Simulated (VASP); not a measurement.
# Rb (Fm-3m) in VASP: a series of runs

Rb is run at these levels: PBEsol; tasks: single point.

Program: VASP 6.6.1. These are calculated values, not measurements. Logs are shortened: lines on timing, memory, paths and dates and some standing lists are left out, and cuts for length are marked.

### Step 1. The cell of the first run

Symmetry: Fm-3m, No. 225, cubic system. The conventional cell has a = 7.061 Å, b = 7.061 Å, c = 7.061 Å, α = 90.00°, β = 90.00°, γ = 90.00°.

This isn't the form of Rb at room conditions, which is bcc.

### Step 2. Single point, PBEsol (strain -0.030 along x and y, -0.030 along z)

INCAR reads:

```
SYSTEM = Rb
  PREC = Accurate
  ENCUT = 520
  EDIFF = 1E-6
  ISMEAR = 0
  SIGMA = 0.15
  LREAL = .False.
  LASPH = .True.
  NELM = 100
  ALGO = Normal
  ISIF = 2
  LWAVE = .False.
  LCHARG = .False.
  GGA = PS
  NBANDS = 10
```

KPOINTS reads:

```
Automatic mesh
0
Gamma
  12 12 12
  0 0 0
```

POSCAR reads:

```
Rb
1.0
    0.0000000000      3.5306881299      3.5306881299
    3.5306881299      0.0000000000      3.5306881299
    3.5306881299      3.5306881299      0.0000000000
Rb
1
Direct
    0.0000000000      0.0000000000      0.0000000000
```

Potentials or basis: VASP PAW PBE potentials, release 64 (Rb_sv).

Launch:

```console
$ cat potpaw_PBE.64/Rb_sv/POTCAR > POTCAR
$ mpirun -np 1 vasp_std > vasp.out
```

OUTCAR:

```text
SYSTEM = Rb
   PREC = Accurate
   ENCUT = 520
   EDIFF = 1E-6
   ISMEAR = 0
   LREAL = .False.
   LASPH = .True.
   NELM = 100
   ISIF = 2
   GGA = PS

 ion  position               nearest neighbor table
   1  0.000  0.000  0.000-

  LATTYP: Found a face centered cubic cell.
 ALAT       =     7.0613762598

  Lattice vectors:

 A1 = (   0.0000000000,   3.5306881299,   3.5306881299)
 A2 = (   3.5306881299,   0.0000000000,   3.5306881299)
 A3 = (   3.5306881299,   3.5306881299,   0.0000000000)

Analysis of symmetry for initial positions (statically):
=====================================================================
 Subroutine PRICEL returns:
 Original cell was already a primitive cell.

 Routine SETGRP: Setting up the symmetry group for a
 face centered cubic supercell.

 Subroutine GETGRP returns: Found 48 space group operations
 (whereof 48 operations were pure point group operations)
 out of a pool of 48 trial point group operations.

The static configuration has the point symmetry O_h .

Analysis of symmetry for dynamics (positions and initial velocities):
=====================================================================
 Subroutine PRICEL returns:
 Original cell was already a primitive cell.

 Routine SETGRP: Setting up the symmetry group for a
 face centered cubic supercell.

 Subroutine GETGRP returns: Found 48 space group operations
 (whereof 48 operations were pure point group operations)
 out of a pool of 48 trial point group operations.

The dynamic configuration has the point symmetry O_h .

 Subroutine INISYM returns: Found 48 space group operations
 (whereof 48 operations are pure point group operations),
 and found     1 'primitive' translations

----------------------------------------------------------------------------------------

                                     Primitive cell

  volume of cell :      88.0254

  direct lattice vectors                    reciprocal lattice vectors
     0.000000000  3.530688130  3.530688130    -0.141615453  0.141615453  0.141615453
     3.530688130  0.000000000  3.530688130     0.141615453 -0.141615453  0.141615453
     3.530688130  3.530688130  0.000000000     0.141615453  0.141615453 -0.141615453

  length of vectors
     4.993147038  4.993147038  4.993147038     0.245285160  0.245285160  0.245285160

  position of ions in fractional coordinates (direct lattice)
     0.000000000  0.000000000  0.000000000

  ion indices of the primitive-cell ions
   primitive index   ion index
                 1           1

----------------------------------------------------------------------------------------

 KPOINTS: Automatic mesh

Automatic generation of k-mesh.
 Grid dimensions read from file:
 generate k-points for:   12   12   12

 Generating k-lattice:

  Cartesian coordinates                     Fractional coordinates (reciprocal lattice)
    -0.011801288  0.011801288  0.011801288     0.083333333  0.000000000  0.000000000
     0.011801288 -0.011801288  0.011801288     0.000000000  0.083333333  0.000000000
     0.011801288  0.011801288 -0.011801288     0.000000000  0.000000000  0.083333333

  Length of vectors
     0.020440430  0.020440430  0.020440430

  Shift w.r.t. Gamma in fractional coordinates (k-lattice)
     0.000000000  0.000000000  0.000000000

 Subroutine IBZKPT returns following result:
 ===========================================

 Found     72 irreducible k-points:

 Following reciprocal coordinates:
            Coordinates               Weight
  0.000000  0.000000  0.000000      1.000000
  0.083333  0.000000  0.000000      8.000000
  0.166667  0.000000  0.000000      8.000000
  0.250000  0.000000  0.000000      8.000000
  0.333333  0.000000  0.000000      8.000000
  0.416667  0.000000  0.000000      8.000000
[... 16 lines left out ...]
  0.500000  0.166667  0.000000     24.000000
 -0.416667  0.166667  0.000000     24.000000
 [... further k-points ...]
   k-points           NKPTS =     72   k-points in BZ     NKDIM =     72   number of bands    NBANDS=     10
   number of dos      NEDOS =    301   number of ions     NIONS =      1
   total plane-waves  NPLWV =  64000
   dimension x,y,z NGX =    40 NGY =   40 NGZ =   40
   dimension x,y,z NGXF=    80 NGYF=   80 NGZF=   80
   ions per type =               1
   NGX,Y,Z   is equivalent  to a cutoff of  13.32, 13.32, 13.32 a.u.
   NGXF,Y,Z  is equivalent  to a cutoff of  26.64, 26.64, 26.64 a.u.
 SYSTEM =  Rb
   PREC   = accura    normal or accurate (medium, high low for compatibility)
   ISTART =      0    job   : 0-new  1-cont  2-samecut
   ICHARG =      2    charge: 1-file 2-atom 10-const
   ISPIN  =      1    spin polarized calculation?
   LNONCOLLINEAR =      F non collinear calculations
   LSORBIT =      F    spin-orbit coupling
   LASPH  =      T    aspherical Exc in radial PAW
   ENCUT  =  520.0 eV  38.22 Ry    6.18 a.u.   9.28  9.28  9.28*2*pi/ulx,y,z
   NELM   =    100;   NELMIN=  2; NELMDL= -5     # of ELM steps
   EDIFF  = 0.1E-05   stopping-criterion for ELM
   LREAL  =      F    real-space projection
   EDIFFG = 0.1E-04   stopping-criterion for IOM
   NSW    =      0    number of steps for IOM
   IBRION =     -1    ionic relax: 0-MD 1-quasi-New 2-CG
   NFREE  =      0    steps in history (QN), initial steepest desc. (CG)
   ISIF   =      2    stress and relaxation
   ISYM   =      2    0-nonsym 1-usesym 2-fastsym
   POTIM  = 0.5000    time-step for ionic-motion
   TEBEG  =    0.0;   TEEND  =   0.0 temperature during run
   PSTRESS=    0.0 pullay stress
   NELECT =       9.0000    total number of electrons
   NUPDOWN=      -1.0000    fix difference up-down
   EMIN   =  10.00;   EMAX   =-10.00  energy-range for DOS
   EFERMI =   0.00;   METHOD = LEGACY
   ISMEAR =     0;   SIGMA  =   0.15  broadening in eV -4-tet -1-fermi 0-gaus
   EFERMI_NEDOS =   21; number of points for ismear=-14 and -15
   IALGO  =     38    algorithm
   IMIX   =      4    mixing-type and parameters
     AMIX     =   0.40;   BMIX     =  1.00
     AMIX_MAG =   1.60;   BMIX_MAG =  1.00
  volume/ion in A,a.u.               =      88.03       594.02
  Fermi-wavevector in a.u.,A,eV,Ry     =   0.765514  1.446611  7.973167  0.586011
  Thomas-Fermi vector in A             =   1.865651
   LORBIT       =      0    0 simple, 1 ext, 2 COOP (PROOUT), +10 PAW based schemes
   GGA     = PS    functional components
   LHFCALC =     F    Hartree Fock is set to
   AEXX    =    0.0000 exact exchange contribution
   IVDW    =     0    specifies the selected vdW correction
   LEPSILON=     F    determine dielectric tensor
   LRPA    =     F    only Hartree local field effects (RPA)
 non-spin polarized calculation
 Gauss-broadening in eV      SIGMA  =   0.15
  energy-cutoff  :      520.00
  volume of cell :       88.03
 maximum number of plane-waves:      2421
 NGX is ok and might be reduce to    40

 number of electron       9.0000000 magnetization

 Free energy of the ion-electron system (eV)
  ---------------------------------------------------
  ext. energy  EPLUGINS =         0.00000000
  ---------------------------------------------------
  free energy    TOTEN  =        -1.03056538 eV

  energy without entropy =       -1.02076924  energy(sigma->0) =       -1.02566731

 E-fermi :   0.0088     XC(G=0):  -5.6037

 val. band max:       -0.0187107607   @ k =  -0.4167   0.0833   0.0000
 cond. band min:       0.0938522985   @ k =   0.5000   0.3333   0.0833
 fundamental gap:      0.1125630592
 Fermi energy:         0.0088282469

 k-point     1 :       0.0000    0.0000    0.0000
  band No.  band energies     occupation
      1     -28.8144      2.00000
      2     -12.8590      2.00000
      3     -12.8590      2.00000
      4     -12.8590      2.00000
      5      -2.0013      2.00000
      6       3.6449      0.00000
      7       3.6449      0.00000
      8       3.6449      0.00000
      9       5.0210      0.00000
     10       5.0210      0.00000

 k-point     2 :       0.0833    0.0000    0.0000
  band No.  band energies     occupation
      1     -28.8140      2.00000
      2     -12.8664      2.00000
      3     -12.8600      2.00000
      4     -12.8600      2.00000
      5      -1.9212      2.00000
      6       3.4189      0.00000
      7       3.6805      0.00000
      8       3.6805      0.00000
      9       4.9228      0.00000
     10       4.9228      0.00000

 k-point     3 :       0.1667    0.0000    0.0000
  band No.  band energies     occupation
      1     -28.8132      2.00000
      2     -12.8863      2.00000
      3     -12.8627      2.00000
      4     -12.8627      2.00000
      5      -1.6861      2.00000
      6       2.9212      0.00000
      7       3.7426      0.00000
      8       3.7426      0.00000
      9       4.7785      0.00000
     10       4.7785      0.00000

 k-point     4 :       0.2500    0.0000    0.0000
  band No.  band energies     occupation
      1     -28.8121      2.00000
      2     -12.9132      2.00000
      3     -12.8664      2.00000
      4     -12.8664      2.00000
      5      -1.3117      2.00000
      6       2.3402      0.00000
      7       3.7118      0.00000
      8       3.7118      0.00000
      9       4.8475      0.00000
     10       4.8475      0.00000
[... 222 lines left out ...]
 k-point    22 :       0.4167    0.1667    0.0000
  band No.  band energies     occupation
      1     -28.8101      2.00000
      2     -12.9437      2.00000
      3     -12.8837      2.00000
      4     -12.8797      2.00000
      5      -0.3963      1.99987
      6       1.6209      0.00000
      7       2.8699      0.00000
      8       3.7060      0.00000
      9       4.6245      0.00000
     10       5.8806      0.00000

 k-point    23 :       0.5000    0.1667    0.0000
  band No.  band energies     occupation
      1     -28.8095      2.00000
      2     -12.9551      2.00000
      3     -12.8894      2.00000
      4     -12.8798      2.00000
      5       0.1699      0.12883
      6       1.0493      0.00000
      7       2.7637      0.00000
      8       3.6366      0.00000
      9       4.7781      0.00000
     10       5.9314      0.00000

 k-point    24 :      -0.4167    0.1667    0.0000
  band No.  band energies     occupation
      1     -28.8094      2.00000
      2     -12.9560      2.00000
      3     -12.8929      2.00000
      4     -12.8776      2.00000
      5       0.3487      0.00135
      6       0.8798      0.00000
      7       2.7017      0.00000
      8       3.6261      0.00000
      9       4.9635      0.00000
     10       5.5899      0.00000

 [... further k-points ...]

------------------------ aborting loop because EDIFF is reached ----------------------------------------

  FORCE on cell =-STRESS in cart. coord.  units (eV):
  Direction    XX          YY          ZZ          XY          YZ          ZX
  --------------------------------------------------------------------------------------
  -------------------------------------------------------------------------------------
  Total       -0.0243515     -0.0243515     -0.0243515     -0.0000000     -0.0000000      0.0000000
  in kB       -0.4432297     -0.4432297     -0.4432297     -0.0000000     -0.0000000      0.0000000
  external PRESSURE =      -0.4432297 kB  Pullay stress =       0.0000000 kB

 VOLUME and BASIS-vectors are now :
 -----------------------------------------------------------------------------
  energy-cutoff  :      520.00
  volume of cell :       88.03
      direct lattice vectors                 reciprocal lattice vectors
     0.000000000  3.530688130  3.530688130    -0.141615453  0.141615453  0.141615453
     3.530688130  0.000000000  3.530688130     0.141615453 -0.141615453  0.141615453
     3.530688130  3.530688130  0.000000000     0.141615453  0.141615453 -0.141615453

 POSITION                                       TOTAL-FORCE (eV/Angst)
 -----------------------------------------------------------------------------------
      0.00000      0.00000      0.00000         0.000000     -0.000000      0.000000
 -----------------------------------------------------------------------------------
    total drift:                               -0.000000     -0.000000     -0.000000

  FREE ENERGIE OF THE ION-ELECTRON SYSTEM (eV)
  ---------------------------------------------------
  free  energy   TOTEN  =        -1.0305653850 eV

  energy  without entropy=       -1.0207692374  energy(sigma->0) =       -1.02566731
```

It took 48 s on 1 thread of Intel Xeon Platinum 8488C (Sapphire Rapids), shared host; peak memory 0.26 GiB.

What came out:

```yaml
Free_energy: -1.0306 eV
Pressure: 0.0 GPa
Band_gap_on_the_k_mesh: zero (an odd number of electrons rules out a gap without spin polarisation)
```

Caveat: the cell differs from its parent crystal (strain -0.030 along x and y, -0.030 along z); the PAW data sets were made with another functional, which shifts forces and pressure a little.

### Step 3. Single point, PBEsol (strain +0.030 along x and y, +0.030 along z)

INCAR reads:

```
  PREC = Accurate
  ENCUT = 520
  EDIFF = 1E-6
  ISMEAR = 0
  SIGMA = 0.15
  LREAL = F
  LASPH = T
  NELM = 80
  ALGO = Normal
  ISIF = 2
  LWAVE = F
  LCHARG = F
  GGA = PS
  NBANDS = 10
```

KPOINTS reads:

```
regular mesh
0
Gamma
  12 12 12
```

POSCAR reads:

```
Rb
1.0
    0.0000000000      3.7490812101      3.7490812101
    3.7490812101      0.0000000000      3.7490812101
    3.7490812101      3.7490812101      0.0000000000
Rb
1
Direct
    0.0000000000      0.0000000000      0.0000000000
```

Potentials or basis: VASP PAW PBE potentials, release 64 (Rb_sv).

Launch:

```console
$ cat potpaw_PBE.64/Rb_sv/POTCAR > POTCAR
$ mpirun -np 1 vasp_std > vasp.out
```

Run time: 46 s. Hardware: 1 thread of Intel Xeon Platinum 8488C (Sapphire Rapids), shared host; peak memory 0.26 GiB.

The run converged. Its results:

- Free energy: -1.0038 eV
- Pressure: -0.4 GPa
- Band gap on the k mesh: zero (an odd number of electrons rules out a gap without spin polarisation)

Levels at points of the mesh, in eV from the Fermi level:
| k point | band 3 | band 4 | band 5 | band 6 | band 7 | band 8 |
| --- | --- | --- | --- | --- | --- | --- |
| (0.00, 0.00, 0.00) | -13.00 | -13.00 | -1.78 | 3.47 | 3.47 | 3.47 |
| (0.50, 0.00, 0.00) | -13.01 | -13.01 | 0.16 | 0.59 | 3.28 | 3.28 |
| (0.50, 0.50, 0.00) | -13.02 | -13.02 | 0.69 | 1.24 | 1.86 | 4.04 |

Caveat: the cell differs from its parent crystal (strain +0.030 along x and y, +0.030 along z); the PAW data sets were made with another functional, which shifts forces and pressure a little.

The gap in the log of VASP goes by the Fermi energy; the results here count the filled bands.